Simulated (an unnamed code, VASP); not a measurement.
# One calculation of NbC, two programs

```
CELL_PARAMETERS angstrom
0.00000 2.27838 2.27838
2.27838 0.00000 2.27838
2.27838 2.27838 0.00000
ATOMIC_POSITIONS crystal
Nb 0.00000 0.00000 0.00000
C 0.50000 0.50000 0.50000
```

Change from the starting cell: volume scaled by 1.06.

Alike in both runs: task single point; functional PBE; k mesh 10 × 10 × 10; occupations fermi-dirac, width 0.05 eV; no spin polarisation.

|  | VASP | unnamed code |
| --- | --- | --- |
| version | VASP 6.6.1 | unnamed code |
| potentials or method | VASP PAW PBE potentials, release 64 (Nb_sv, C), cutoff 600 eV | all-electron LAPW, scalar-relativistic |

```csv
,VASP,unnamed code,unnamed code less VASP
gap on the k mesh at the Fermi level (eV),none,none,-
pressure (GPa),-13.5,-13.0,+0.48
```

A gap of «none» marks a metal or a gap that the smearing closes. The unnamed code ran all-electron here, and VASP with PAW potentials.

How long it took:

|  | VASP | unnamed code |
| --- | --- | --- |
| wall time | not given | 9.3 s |
| run on | 1 core | 1 thread |
| processor | AMD EPYC 7R43 (Zen 3) | Arm Neoverse V1 |
| launch command | `mpirun -np 1 vasp_std > vasp.out` | `dft run input.yaml --threads 1 --pin off --max-ram 3072MiB --backend cpu --events-out ev --progress --plain --runs-dir out` |

Each run was timed once on a host shared with other jobs, which can slow it. A run may also have computed things that aren't shown. The unnamed code was a development build. These times show the scale of the cost.
